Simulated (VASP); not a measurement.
# TiGa2S4 (Fd-3m) in VASP: single point with PBE

Aim: the single point of TiGa2S4 with PBE.

Everything below comes from runs of VASP 6.6.1. Logs are shortened: lines on timing, memory, paths and dates and some standing lists are left out, and cuts for length are marked.

### Step 1. The cell of the first run

It takes space group Fd-3m (No. 227, cubic). Conventional cell: a = 10.391 Å, b = 10.391 Å, c = 10.391 Å, α = 90.00°, β = 90.00°, γ = 90.00°. Within 3.1 Å of Ti (site symmetry -43m) lie 4 S at 2.34 Å. Within 3.4 Å of Ga (site symmetry -3m) lie 6 S at 2.55 Å. S (site symmetry 3m) has 1 Ti at 2.34 Å and 3 Ga at 2.55 Å within 3.1 Å.

### Step 2. Single point, PBE, collinear spin

File INCAR:

```
SYSTEM = TiGa2S4
  PREC = Accurate
  ENCUT = 500
  EDIFF = 1E-6
  ISMEAR = 0
  SIGMA = 0.1
  LREAL = .FALSE.
  LASPH = .TRUE.
  NELM = 200
  ALGO = Normal
  ISIF = 2
  LWAVE = .FALSE.
  LCHARG = .TRUE.
  ISPIN = 2
  MAGMOM = 1 1 0 0 0 0 0 0 0 0 0 0 0 0
  LORBIT = 11
  LMAXMIX = 4
  GGA = PE
  LELF = .TRUE.
  LVHAR = .TRUE.
  NBANDS = 79
  GGA_COMPAT = .FALSE.
```

File KPOINTS:

```
regular mesh
0
G
  4 4 4
  0 0 0
```

File POSCAR:

```
TiGa2S4
1.0
    0.0000000000      5.1956181758      5.1956181758
    5.1956181758      0.0000000000      5.1956181758
    5.1956181758      5.1956181758      0.0000000000
Ti Ga S
2 4 8
Direct
    0.0000000000      0.0000000000      0.0000000000
    0.2500000000      0.2500000000      0.2500000000
    0.1250000000      0.6250000000      0.6250000000
    0.6250000000      0.1250000000      0.6250000000
    0.6250000000      0.6250000000      0.6250000000
    0.6250000000      0.6250000000      0.1250000000
    0.3895306343      0.8701564552      0.8701564552
    0.8701564552      0.8701564552      0.3895306343
    0.8701564552      0.3895306343      0.8701564552
    0.8701564552      0.8701564552      0.8701564552
    0.3798435448      0.8604693657      0.3798435448
    0.3798435448      0.3798435448      0.8604693657
    0.3798435448      0.3798435448      0.3798435448
    0.8604693657      0.3798435448      0.3798435448
```

Potentials or basis: VASP PAW PBE potentials, release 64 (Ti_sv, Ga_d, S).

Command:

```console
> cat potpaw_PBE.64/Ti_sv/POTCAR potpaw_PBE.64/Ga_d/POTCAR potpaw_PBE.64/S/POTCAR > POTCAR
> mpirun -np 1 vasp_std > vasp.out
```

OUTCAR:

```text
SYSTEM = TiGa2S4
   PREC = Accurate
   ENCUT = 500
   EDIFF = 1E-6
   ISMEAR = 0
   LREAL = .FALSE.
   LASPH = .TRUE.
   NELM = 200
   ISIF = 2
   ISPIN = 2
   LORBIT = 11
   GGA = PE

 ion  position               nearest neighbor table
   1  0.000  0.000  0.000-   7 2.34   8 2.34   9 2.34  10 2.34
   2  0.250  0.250  0.250-  11 2.34  12 2.34  14 2.34  13 2.34
   3  0.125  0.625  0.625-  10 2.55  13 2.55   8 2.55  11 2.55  12 2.55   9 2.55
   4  0.625  0.125  0.625-  10 2.55  13 2.55   7 2.55  12 2.55   8 2.55  14 2.55
   5  0.625  0.625  0.625-   7 2.55   8 2.55   9 2.55  11 2.55  12 2.55  14 2.55
   6  0.625  0.625  0.125-  10 2.55  13 2.55   7 2.55  11 2.55   9 2.55  14 2.55
   7  0.390  0.870  0.870-   1 2.34   5 2.55   4 2.55   6 2.55
   8  0.870  0.870  0.390-   1 2.34   5 2.55   4 2.55   3 2.55
   9  0.870  0.390  0.870-   1 2.34   5 2.55   3 2.55   6 2.55
  10  0.870  0.870  0.870-   1 2.34   3 2.55   4 2.55   6 2.55
  11  0.380  0.860  0.380-   2 2.34   5 2.55   3 2.55   6 2.55
  12  0.380  0.380  0.860-   2 2.34   5 2.55   4 2.55   3 2.55
  13  0.380  0.380  0.380-   2 2.34   3 2.55   4 2.55   6 2.55
  14  0.860  0.380  0.380-   2 2.34   5 2.55   4 2.55   6 2.55

  LATTYP: Found a face centered cubic cell.
 ALAT       =    10.3912363516

  Lattice vectors:

 A1 = (   0.0000000000,   5.1956181758,   5.1956181758)
 A2 = (   5.1956181758,   0.0000000000,   5.1956181758)
 A3 = (   5.1956181758,   5.1956181758,   0.0000000000)

Analysis of symmetry for initial positions (statically):
=====================================================================
 Subroutine PRICEL returns:
 Original cell was already a primitive cell.

 Routine SETGRP: Setting up the symmetry group for a
 face centered cubic supercell.

 Subroutine GETGRP returns: Found 48 space group operations
 (whereof 24 operations were pure point group operations)
 out of a pool of 48 trial point group operations.

The static configuration has the point symmetry T_d .
 The point group associated with its full space group is O_h .

Analysis of symmetry for dynamics (positions and initial velocities):
=====================================================================
 Subroutine PRICEL returns:
 Original cell was already a primitive cell.

 Routine SETGRP: Setting up the symmetry group for a
 face centered cubic supercell.

 Subroutine GETGRP returns: Found 48 space group operations
 (whereof 24 operations were pure point group operations)
 out of a pool of 48 trial point group operations.

The dynamic configuration has the point symmetry T_d .
 The point group associated with its full space group is O_h .

Analysis of structural, dynamic, and magnetic symmetry:
=====================================================================
 Subroutine PRICEL returns:
 Original cell was already a primitive cell.

 Routine SETGRP: Setting up the symmetry group for a
 face centered cubic supercell.

 Subroutine GETGRP returns: Found 48 space group operations
 (whereof 24 operations were pure point group operations)
 out of a pool of 48 trial point group operations.

The overall configuration has the point symmetry T_d .
 The point group associated with its full space group is O_h .

 Subroutine INISYM returns: Found 48 space group operations
 (whereof 24 operations are pure point group operations),
 and found     1 'primitive' translations

----------------------------------------------------------------------------------------

                                     Primitive cell

  volume of cell :     280.5057

  direct lattice vectors                    reciprocal lattice vectors
     0.000000000  5.195618176  5.195618176    -0.096234939  0.096234939  0.096234939
     5.195618176  0.000000000  5.195618176     0.096234939 -0.096234939  0.096234939
     5.195618176  5.195618176  0.000000000     0.096234939  0.096234939 -0.096234939

  length of vectors
     7.347713689  7.347713689  7.347713689     0.166683804  0.166683804  0.166683804

  position of ions in fractional coordinates (direct lattice)
     0.000000000  0.000000000  0.000000000
     0.250000000  0.250000000  0.250000000
     0.125000000  0.625000000  0.625000000
     0.625000000  0.125000000  0.625000000
     0.625000000  0.625000000  0.625000000
     0.625000000  0.625000000  0.125000000
     0.389530634  0.870156455  0.870156455
     0.870156455  0.870156455  0.389530634
     0.870156455  0.389530634  0.870156455
     0.870156455  0.870156455  0.870156455
[... 88 lines left out ...]
   NUPDOWN=      -1.0000    fix difference up-down
   EMIN   =  10.00;   EMAX   =-10.00  energy-range for DOS
   EFERMI =   0.00;   METHOD = LEGACY
   ISMEAR =     0;   SIGMA  =   0.10  broadening in eV -4-tet -1-fermi 0-gaus
   EFERMI_NEDOS =   21; number of points for ismear=-14 and -15
   IALGO  =     38    algorithm
   IMIX   =      4    mixing-type and parameters
     AMIX     =   0.40;   BMIX     =  1.00
     AMIX_MAG =   1.60;   BMIX_MAG =  1.00
  volume/ion in A,a.u.               =      20.04       135.21
  Fermi-wavevector in a.u.,A,eV,Ry     =   1.247101  2.356678 21.160597  1.555260
  Thomas-Fermi vector in A             =   2.381248
   LORBIT       =     11    0 simple, 1 ext, 2 COOP (PROOUT), +10 PAW based schemes
   GGA     = PE    functional components
   LHFCALC =     F    Hartree Fock is set to
   AEXX    =    0.0000 exact exchange contribution
   IVDW    =     0    specifies the selected vdW correction
   LEPSILON=     F    determine dielectric tensor
   LRPA    =     F    only Hartree local field effects (RPA)
 spin polarized calculation
 Gauss-broadening in eV      SIGMA  =   0.10
  energy-cutoff  :      500.00
  volume of cell :      280.51
 maximum number of plane-waves:      7147
 NGX is ok and might be reduce to    54

 number of electron     124.0000018 magnetization      -0.0863968

 number of electron     124.0000018 magnetization       0.0003958

 Free energy of the ion-electron system (eV)
  ---------------------------------------------------
  ext. energy  EPLUGINS =         0.00000000
  ---------------------------------------------------
  free energy    TOTEN  =       -70.09887798 eV

  energy without entropy =      -70.06811193  energy(sigma->0) =      -70.08349495

 E-fermi :   5.4352     XC(G=0):  -9.9467

 val. band max:        5.4302287040   @ k =   0.5000   0.0000   0.0000
 cond. band min:       5.5218845181   @ k =   0.2500   0.2500   0.0000
 fundamental gap:      0.0916558141
 Fermi energy:         5.4352008707

 spin component 1

 k-point     1 :       0.0000    0.0000    0.0000
  band No.  band energies     occupation
      1     -52.1466      1.00000
      2     -52.1466      1.00000
      3     -28.4281      1.00000
      4     -28.4281      1.00000
      5     -28.4281      1.00000
      6     -28.4270      1.00000
[... 605 lines left out ...]
     73       7.9869      0.00000
     74       7.9869      0.00000
 Fermi energy:         5.4352008707

 spin component 2

 k-point     1 :       0.0000    0.0000    0.0000
  band No.  band energies     occupation
      1     -52.1465      1.00000
      2     -52.1464      1.00000
      3     -28.4280      1.00000
      4     -28.4280      1.00000
      5     -28.4280      1.00000
      6     -28.4268      1.00000
[... 605 lines left out ...]
     73       7.9869      0.00000
     74       7.9869      0.00000
 [bands above 74 left out]

------------------------ aborting loop because EDIFF is reached ----------------------------------------

  FORCE on cell =-STRESS in cart. coord.  units (eV):
  Direction    XX          YY          ZZ          XY          YZ          ZX
  --------------------------------------------------------------------------------------
  -------------------------------------------------------------------------------------
  Total       -0.7921268     -0.7921268     -0.7921268      0.0000000      0.0000000      0.0000000
  in kB       -4.5244272     -4.5244272     -4.5244272      0.0000000      0.0000000      0.0000000
  external PRESSURE =      -4.5244272 kB  Pullay stress =       0.0000000 kB

 VOLUME and BASIS-vectors are now :
 -----------------------------------------------------------------------------
  energy-cutoff  :      500.00
  volume of cell :      280.51
      direct lattice vectors                 reciprocal lattice vectors
     0.000000000  5.195618176  5.195618176    -0.096234939  0.096234939  0.096234939
     5.195618176  0.000000000  5.195618176     0.096234939 -0.096234939  0.096234939
     5.195618176  5.195618176  0.000000000     0.096234939  0.096234939 -0.096234939

 POSITION                                       TOTAL-FORCE (eV/Angst)
 -----------------------------------------------------------------------------------
      0.00000      0.00000      0.00000        -0.000000      0.000000      0.000000
      2.59781      2.59781      2.59781        -0.000000      0.000000      0.000000
      6.49452      3.89671      3.89671        -0.000000      0.000000      0.000000
      3.89671      6.49452      3.89671        -0.000000      0.000000      0.000000
      6.49452      6.49452      6.49452        -0.000000      0.000000      0.000000
      3.89671      3.89671      6.49452        -0.000000      0.000000      0.000000
      9.04200      6.54485      6.54485         0.018462     -0.018462     -0.018462
      6.54485      6.54485      9.04200        -0.018462     -0.018462      0.018462
      6.54485      9.04200      6.54485        -0.018462      0.018462     -0.018462
      9.04200      9.04200      9.04200         0.018462      0.018462      0.018462
      6.44419      3.94704      6.44419         0.018462     -0.018462      0.018462
      6.44419      6.44419      3.94704         0.018462      0.018462     -0.018462
      3.94704      3.94704      3.94704        -0.018462     -0.018462     -0.018462
      3.94704      6.44419      6.44419        -0.018462      0.018462      0.018462
 -----------------------------------------------------------------------------------
    total drift:                                0.000000     -0.000000      0.000000

  FREE ENERGIE OF THE ION-ELECTRON SYSTEM (eV)
  ---------------------------------------------------
  free  energy   TOTEN  =       -70.0988779778 eV

  energy  without entropy=      -70.0681119281  energy(sigma->0) =      -70.08349495

 total charge

# of ion       s       p       d       tot
------------------------------------------
    1        2.188   6.129   1.919  10.236
    2        2.188   6.129   1.919  10.236
    3        0.898   0.542  10.025  11.465
    4        0.898   0.542  10.025  11.465
    5        0.898   0.542  10.025  11.465
    6        0.898   0.542  10.025  11.465
    7        1.343   2.381   0.000   3.724
    8        1.343   2.381   0.000   3.724
    9        1.343   2.381   0.000   3.724
   10        1.343   2.381   0.000   3.724
   11        1.343   2.381   0.000   3.724
   12        1.343   2.381   0.000   3.724
   13        1.343   2.381   0.000   3.724
   14        1.343   2.381   0.000   3.724
--------------------------------------------------
tot         18.710  33.474  43.938  96.122

 magnetization (x)

# of ion       s       p       d       tot
------------------------------------------
    1       -0.000   0.000   0.000   0.000
    2       -0.000   0.000   0.000   0.000
    3        0.000   0.000  -0.000   0.000
    4        0.000   0.000  -0.000   0.000
    5        0.000   0.000  -0.000   0.000
    6        0.000   0.000  -0.000   0.000
    7        0.000  -0.000   0.000  -0.000
    8        0.000  -0.000   0.000  -0.000
    9        0.000  -0.000   0.000  -0.000
   10        0.000  -0.000   0.000  -0.000
   11        0.000  -0.000   0.000  -0.000
   12        0.000  -0.000   0.000  -0.000
   13        0.000  -0.000   0.000  -0.000
   14        0.000  -0.000   0.000  -0.000
--------------------------------------------------
tot          0.000   0.000   0.000   0.000
```

Wall time 11 min (1 thread of Intel Xeon 8259CL, shared host); peak memory 0.66 GiB.

Results:

```
Free energy                                           : -70.0989 eV
Pressure                                              : -0.5 GPa
Largest force                                         : 0.032 eV/Å
Band gap on the k mesh                                : zero (filled and empty bands overlap)
Net moment                                            : 0.00 μB per cell
Valence electrons inside the program's atomic spheres : Ti 10.24; Ga 11.46; S 3.72
```

Forces on the atoms (eV/Å):
```
Ti   0.000  0.000  0.000
Ti   0.000  0.000  0.000
Ga   0.000  0.000  0.000
Ga   0.000  0.000  0.000
Ga   0.000  0.000  0.000
Ga   0.000  0.000  0.000
S    0.018 -0.018 -0.018
S   -0.018 -0.018  0.018
S   -0.018  0.018 -0.018
S    0.018  0.018  0.018
S    0.018 -0.018  0.018
S    0.018  0.018 -0.018
S   -0.018 -0.018 -0.018
S   -0.018  0.018  0.018
```

The gap in the log of VASP goes by the Fermi energy; the results here count the filled bands.